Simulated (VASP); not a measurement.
# WS2 in VASP: single point with PBE+D3(BJ)

Aim: the single point of WS2 with PBE+D3(BJ).

Everything below comes from runs of VASP 6.6.1. Logs are shortened: lines on timing, memory, paths and dates and some standing lists are left out, and cuts for length are marked.

**1. The cell of the first run**

The cell holds a slab with vacuum, 3 atoms: a = 3.439 Å, b = 3.439 Å, c = 21.228 Å, α = 90.00°, β = 90.00°, γ = 120.00°.

**2. Single point, PBE+D3(BJ)**

Input file INCAR:

```
SYSTEM = WS2
PREC = Accurate ; ENCUT = 400
EDIFF = 1E-6 ; ISMEAR = 0
SIGMA = 0.05 ; LREAL = .FALSE.
LASPH = .TRUE. ; NELM = 120
ALGO = Normal ; ISIF = 2
LWAVE = .FALSE. ; LCHARG = .TRUE.
LDIPOL = .TRUE. ; IDIPOL = 3
DIPOL = 0.5 0.5 0.500 ; GGA = PE
IVDW = 12 ; LELF = .TRUE.
LVHAR = .TRUE. ; LVACPOTAV = .TRUE.
NBANDS = 20 ; GGA_COMPAT = .FALSE.
NELMDL = -8
```

Input file KPOINTS:

```
regular mesh
0
G
  12 12 1
  0 0 0
```

Input file POSCAR:

```
WS2
1.0
    3.4386267200      0.0000000000      0.0000000000
   -1.7193133600      2.9779380900      0.0000000000
    0.0000000000      0.0000000000     21.2282575702
W S
1 2
Direct
    0.0000000000      0.0000000000      0.5000000000
    0.3333333300      0.6666666700      0.5760368005
    0.3333333300      0.6666666700      0.4239631995
```

Potentials or basis: VASP PAW PBE potentials, release 64 (W_sv, S).

The run is started by

```console
$ cat potpaw_PBE.64/W_sv/POTCAR potpaw_PBE.64/S/POTCAR > POTCAR
$ mpirun -np 1 vasp_std > vasp.out
```

OUTCAR:

```text
SYSTEM = WS2
   PREC = Accurate
   ENCUT = 400
   EDIFF = 1E-6
   ISMEAR = 0
   LREAL = .FALSE.
   LASPH = .TRUE.
   NELM = 120
   ISIF = 2
   GGA = PE
   IVDW = 12
   NELMDL = -8
 IVDW          = 12

 ion  position               nearest neighbor table
   1  0.000  0.000  0.500-   2 2.56   3 2.56   2 2.56   3 2.56   2 2.56   3 2.56
   2  0.333  0.667  0.576-   1 2.56   1 2.56   1 2.56
   3  0.333  0.667  0.424-   1 2.56   1 2.56   1 2.56

  LATTYP: Found a hexagonal cell.
 ALAT       =     3.4386267200
 C/A-ratio  =     6.1734696141

  Lattice vectors:

 A1 = (   3.4386267200,   0.0000000000,   0.0000000000)
 A2 = (  -1.7193133600,   2.9779380900,   0.0000000000)
 A3 = (   0.0000000000,   0.0000000000,  21.2282575702)

Analysis of symmetry for initial positions (statically):
=====================================================================
 Subroutine PRICEL returns:
 Original cell was already a primitive cell.

 Routine SETGRP: Setting up the symmetry group for a
 hexagonal supercell.

 Subroutine GETGRP returns: Found 12 space group operations
 (whereof 12 operations were pure point group operations)
 out of a pool of 24 trial point group operations.

The static configuration has the point symmetry D_3h.

Analysis of symmetry for dynamics (positions and initial velocities):
=====================================================================
 Subroutine PRICEL returns:
 Original cell was already a primitive cell.

 Routine SETGRP: Setting up the symmetry group for a
 hexagonal supercell.

 Subroutine GETGRP returns: Found 12 space group operations
 (whereof 12 operations were pure point group operations)
 out of a pool of 24 trial point group operations.

The dynamic configuration has the point symmetry D_3h.

 Subroutine INISYM returns: Found 12 space group operations
 (whereof 12 operations are pure point group operations),
 and found     1 'primitive' translations

----------------------------------------------------------------------------------------

                                     Primitive cell

  volume of cell :     217.3777

  direct lattice vectors                    reciprocal lattice vectors
     3.438626720  0.000000000  0.000000000     0.290813770  0.167901409  0.000000000
    -1.719313360  2.977938090  0.000000000     0.000000000  0.335802817  0.000000000
     0.000000000  0.000000000 21.228257570     0.000000000  0.000000000  0.047107022

  length of vectors
     3.438626720  3.438626717 21.228257570     0.335802817  0.335802817  0.047107022

  position of ions in fractional coordinates (direct lattice)
     0.000000000  0.000000000  0.500000000
     0.333333330  0.666666670  0.576036800
     0.333333330  0.666666670  0.423963200

  ion indices of the primitive-cell ions
   primitive index   ion index
                 1           1
                 2           2
                 3           3

----------------------------------------------------------------------------------------

 KPOINTS: regular mesh

Automatic generation of k-mesh.
 Grid dimensions read from file:
 generate k-points for:   12   12    1

 Generating k-lattice:

  Cartesian coordinates                     Fractional coordinates (reciprocal lattice)
     0.024234481  0.013991784  0.000000000     0.083333333  0.000000000  0.000000000
     0.000000000  0.027983568  0.000000000     0.000000000  0.083333333  0.000000000
     0.000000000  0.000000000  0.047107022     0.000000000  0.000000000  1.000000000

  Length of vectors
     0.027983568  0.027983568  0.047107022

  Shift w.r.t. Gamma in fractional coordinates (k-lattice)
     0.000000000  0.000000000  0.000000000

 Subroutine IBZKPT returns following result:
 ===========================================

 Found     19 irreducible k-points:

 Following reciprocal coordinates:
            Coordinates               Weight
  0.000000  0.000000  0.000000      1.000000
  0.083333  0.000000  0.000000      6.000000
  0.166667  0.000000  0.000000      6.000000
  0.250000  0.000000  0.000000      6.000000
  0.333333  0.000000  0.000000      6.000000
  0.416667  0.000000  0.000000      6.000000
[... 11 lines left out ...]
  0.333333  0.250000  0.000000     12.000000
  0.333333  0.333333  0.000000      2.000000
   k-points           NKPTS =     19   k-points in BZ     NKDIM =     19   number of bands    NBANDS=     20
   number of dos      NEDOS =    301   number of ions     NIONS =      3
   total plane-waves  NPLWV =  80640
   dimension x,y,z NGX =    24 NGY =   24 NGZ =  140
   dimension x,y,z NGXF=    48 NGYF=   48 NGZF=  280
   ions per type =               1   2
   NGX,Y,Z   is equivalent  to a cutoff of  11.60, 11.60, 10.96 a.u.
   NGXF,Y,Z  is equivalent  to a cutoff of  23.21, 23.21, 21.93 a.u.
 SYSTEM =  WS2
   PREC   = accura    normal or accurate (medium, high low for compatibility)
   ISTART =      0    job   : 0-new  1-cont  2-samecut
   ICHARG =      2    charge: 1-file 2-atom 10-const
   ISPIN  =      1    spin polarized calculation?
   LNONCOLLINEAR =      F non collinear calculations
   LSORBIT =      F    spin-orbit coupling
   LASPH  =      T    aspherical Exc in radial PAW
   ENCUT  =  400.0 eV  29.40 Ry    5.42 a.u.   5.61  5.61 34.62*2*pi/ulx,y,z
   NELM   =    120;   NELMIN=  2; NELMDL= -8     # of ELM steps
   EDIFF  = 0.1E-05   stopping-criterion for ELM
   LREAL  =      F    real-space projection
   EDIFFG = 0.1E-04   stopping-criterion for IOM
   NSW    =      0    number of steps for IOM
   IBRION =     -1    ionic relax: 0-MD 1-quasi-New 2-CG
   NFREE  =      0    steps in history (QN), initial steepest desc. (CG)
   ISIF   =      2    stress and relaxation
   ISYM   =      2    0-nonsym 1-usesym 2-fastsym
   POTIM  = 0.5000    time-step for ionic-motion
   TEBEG  =    0.0;   TEEND  =   0.0 temperature during run
   PSTRESS=    0.0 pullay stress
   NELECT =      26.0000    total number of electrons
   NUPDOWN=      -1.0000    fix difference up-down
   EMIN   =  10.00;   EMAX   =-10.00  energy-range for DOS
   EFERMI =   0.00;   METHOD = LEGACY
   ISMEAR =     0;   SIGMA  =   0.05  broadening in eV -4-tet -1-fermi 0-gaus
   EFERMI_NEDOS =   21; number of points for ismear=-14 and -15
   IALGO  =     38    algorithm
   IMIX   =      4    mixing-type and parameters
     AMIX     =   0.40;   BMIX     =  1.00
     AMIX_MAG =   1.60;   BMIX_MAG =  1.00
  volume/ion in A,a.u.               =      72.46       488.98
  Fermi-wavevector in a.u.,A,eV,Ry     =   0.806605  1.524263  8.852109  0.650612
  Thomas-Fermi vector in A             =   1.915069
   LORBIT       =      0    0 simple, 1 ext, 2 COOP (PROOUT), +10 PAW based schemes
   GGA     = PE    functional components
   LHFCALC =     F    Hartree Fock is set to
   AEXX    =    0.0000 exact exchange contribution
   IVDW    =    12    specifies the selected vdW correction
   LEPSILON=     F    determine dielectric tensor
   LRPA    =     F    only Hartree local field effects (RPA)
 non-spin polarized calculation
 Gauss-broadening in eV      SIGMA  =   0.05
  energy-cutoff  :      400.00
  volume of cell :      217.38
 maximum number of plane-waves:      4017
 NGX is ok and might be reduce to    24
   NGX = 11   NGY = 11   NGZ = 69

 dipolmoment           0.000000      0.000000      0.000000 electrons x Angstroem

 number of electron      26.0000000 magnetization

 dipolmoment           0.000000      0.000000     -0.000000 electrons x Angstroem

 Free energy of the ion-electron system (eV)
  ---------------------------------------------------
  ext. energy  EPLUGINS =         0.00000000
  ---------------------------------------------------
  free energy    TOTEN  =       -22.91754800 eV

  energy without entropy =      -22.91754800  energy(sigma->0) =      -22.91754800

 E-fermi :  -2.2340     XC(G=0):  -3.4426

 val. band max:       -2.4586408590   @ k =   0.0000   0.0000   0.0000
 cond. band min:      -1.5079352612   @ k =   0.3333   0.3333   0.0000
 fundamental gap:      0.9507055978
 Fermi energy:        -2.2340252050

 k-point     1 :       0.0000    0.0000    0.0000
  band No.  band energies     occupation
      1     -77.1760      2.00000
      2     -41.2400      2.00000
      3     -41.2400      2.00000
      4     -41.2290      2.00000
      5     -16.3630      2.00000
      6     -15.1380      2.00000
[... 12 lines left out ...]
     19       2.8441      0.00000
     20       2.8595      0.00000

 k-point     2 :       0.0833    0.0000    0.0000
  band No.  band energies     occupation
      1     -77.1757      2.00000
      2     -41.2489      2.00000
      3     -41.2422      2.00000
      4     -41.2275      2.00000
      5     -16.2848      2.00000
      6     -15.1068      2.00000
[... 12 lines left out ...]
     19       2.9680      0.00000
     20       3.0002      0.00000

 k-point     3 :       0.1667    0.0000    0.0000
  band No.  band energies     occupation
      1     -77.1748      2.00000
      2     -41.2730      2.00000
      3     -41.2480      2.00000
      4     -41.2236      2.00000
      5     -16.0631      2.00000
      6     -15.0188      2.00000
[... 12 lines left out ...]
     19       3.3123      0.00000
     20       3.4183      0.00000

 k-point     4 :       0.2500    0.0000    0.0000
  band No.  band energies     occupation
      1     -77.1736      2.00000
      2     -41.3058      2.00000
      3     -41.2560      2.00000
      4     -41.2182      2.00000
      5     -15.7382      2.00000
      6     -14.8913      2.00000
[... 314 lines left out ...]
 k-point    18 :       0.3333    0.2500    0.0000
  band No.  band energies     occupation
      1     -77.1707      2.00000
      2     -41.3483      2.00000
      3     -41.3096      2.00000
      4     -41.2053      2.00000
      5     -14.8445      2.00000
      6     -14.5356      2.00000
[... 12 lines left out ...]
     19       4.2918      0.00000
     20       6.1136      0.00000

 k-point    19 :       0.3333    0.3333    0.0000
  band No.  band energies     occupation
      1     -77.1705      2.00000
      2     -41.3377      2.00000
      3     -41.3256      2.00000
      4     -41.2046      2.00000
      5     -14.7900      2.00000
      6     -14.5112      2.00000
[... 12 lines left out ...]
     19       3.7182      0.00000
     20       6.3791      0.00000

------------------------ aborting loop because EDIFF is reached ----------------------------------------

 Edisp (eV)   -0.77039

 E8    (eV) :    -0.3460

  FORCE on cell =-STRESS in cart. coord.  units (eV):
  Direction    XX          YY          ZZ          XY          YZ          ZX
  --------------------------------------------------------------------------------------
  -------------------------------------------------------------------------------------
  Total      -9.03073    -9.03073    -6.36694     0.00000    -0.00000    -0.00000
  in kB     -66.56081   -66.56081   -46.92740     0.00000    -0.00000    -0.00000
  external pressure =      -60.02 kB  Pullay stress =        0.00 kB

 VOLUME and BASIS-vectors are now :
 -----------------------------------------------------------------------------
  energy-cutoff  :      400.00
  volume of cell :      217.38
      direct lattice vectors                 reciprocal lattice vectors
     3.438626720  0.000000000  0.000000000     0.290813770  0.167901409  0.000000000
    -1.719313360  2.977938090  0.000000000     0.000000000  0.335802817  0.000000000
     0.000000000  0.000000000 21.228257570     0.000000000  0.000000000  0.047107022

 POSITION                                       TOTAL-FORCE (eV/Angst)
 -----------------------------------------------------------------------------------
      0.00000      0.00000     10.61413         0.000000      0.000000      0.000000
     -0.00000      1.98529     12.22826        -0.000000     -0.000000     -1.964469
     -0.00000      1.98529      9.00000         0.000000     -0.000000      1.964469
 -----------------------------------------------------------------------------------
    total drift:                                0.000017     -0.000010      0.000000

  FREE ENERGIE OF THE ION-ELECTRON SYSTEM (eV)
  ---------------------------------------------------
  free  energy   TOTEN  =       -23.6879365778 eV

  energy  without entropy=      -23.6879365778  energy(sigma->0) =      -23.68793658

 vacuum level on the upper side and lower side of the slab         3.140         3.140
```

It took 45 s on 1 thread of Intel Xeon 8481C, shared host; peak memory 0.28 GiB.

Results:

* Free energy: -23.6879 eV
* Largest force: 1.964 eV/Å
* Band gap on the k mesh: 0.95 eV (least direct gap 1.23 eV)
* Dispersion energy per atom: -0.257 eV

Forces in eV/Å, atoms in the order of the input:
```
W    0.000  0.000  0.000
S    0.000  0.000 -1.964
S    0.000  0.000  1.964
```

Levels at points of the mesh, in eV from the valence-band top:
```csv
k point,band 9,band 10,band 11,band 12,band 13,band 14,band 15,band 16,band 17,band 18
"(0.00, 0.00, 0.00)",-2.85,-1.89,-1.89,-1.85,0.00,2.03,2.03,2.11,2.11,3.73
"(0.50, 0.00, 0.00)",-4.03,-3.25,-2.01,-1.73,-0.91,1.74,2.06,3.18,3.53,4.39
```

Caveat: spin-orbit coupling is left out, which moves the levels of the heavy elements.
